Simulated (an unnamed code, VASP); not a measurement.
## MgSe: VASP beside the unnamed code

File INCAR:

```
ALGO = Normal ; EDIFF = 1E-6
ENCUT = 600 ; GGA = PE
GGA_COMPAT = F ; ISIF = 2
ISMEAR = 0 ; LASPH = T
LCHARG = F ; LREAL = F
LWAVE = F ; NBANDS = 11
NELM = 120 ; PREC = Accurate
SIGMA = 0.025
```

Contents of KPOINTS:

```
k-points
0
Gamma
  8 8 8
```

Contents of POSCAR:

```
MgSe
1.0
    0.0000000000      2.7255000000      2.7255000000
    2.7255000000      0.0000000000      2.7255000000
    2.7255000000      2.7255000000      0.0000000000
Se Mg
1 1
Direct
    0.5000000000      0.5000000000      0.5000000000
    0.0000000000      0.0000000000      0.0000000000
```

input.yaml

```yaml
crystal:
  lattice:
    - [0.0, 2.7255, 2.7255]
    - [2.7255, 0.0, 2.7255]
    - [2.7255, 2.7255, 0.0]
  atoms:
    - { symbol: Se, position: [0.5, 0.5, 0.5] }
    - { symbol: Mg, position: [0.0, 0.0, 0.0] }
hamiltonian:
  xc: pbe
  pseudopotentials: { kind: paw }
kpoints:
  mp_grid: { grid: [8, 8, 8] }
scf:
  occupations: { method: gaussian, width: 0.025 }
output:
  forces: true
  stress: true
  eigenvalues: true
```

Alike in both runs: task single point; functional PBE; k mesh 8 × 8 × 8; occupations gaussian, width 0.025 eV; no spin polarisation.

|  | VASP | unnamed code |
| --- | --- | --- |
| version | VASP 6.6.1 | unnamed code |
| potentials or method | VASP PAW PBE potentials, release 64 (Se, Mg) | unnamed-code PAW |
| plane-wave cutoff (eV) | 600 | 420 |
| valence electrons in the cell | 8 | 26 |

VASP gave:

- gap on the k mesh at the Fermi level (eV): 1.80
- least direct gap on the mesh (eV): 2.60
- pressure (GPa): 1.9

**Question.** Which values does the unnamed code return?

**Answer.** gap on the k mesh at the Fermi level (eV): 1.82; least direct gap on the mesh (eV): 2.61; pressure (GPa): 2.0.

With one functional, cell and mesh, what is left measures potentials, basis and numerics. VASP's potentials hold 8 valence electrons a cell and the unnamed code's 26, so a difference there can come from the potentials and not from the codes.

Time and hardware:

|  | VASP | unnamed code |
| --- | --- | --- |
| wall time | not given | 0.76 s |
| run on | 1 core | 2 threads |
| processor | Intel Xeon Platinum 8488C (Sapphire Rapids) | Arm Neoverse V2 |
| launch command | `mpirun -np 1 vasp_std > vasp.out` | `dft run input.yaml --threads 2 --pin off --max-ram 5632MiB --backend cpu --events-out ev --progress --plain --runs-dir out` |

Each run was timed once on a shared host, so it is rough. A time includes anything else that the run computed. The unnamed code was a development build. These times show the scale of the cost.
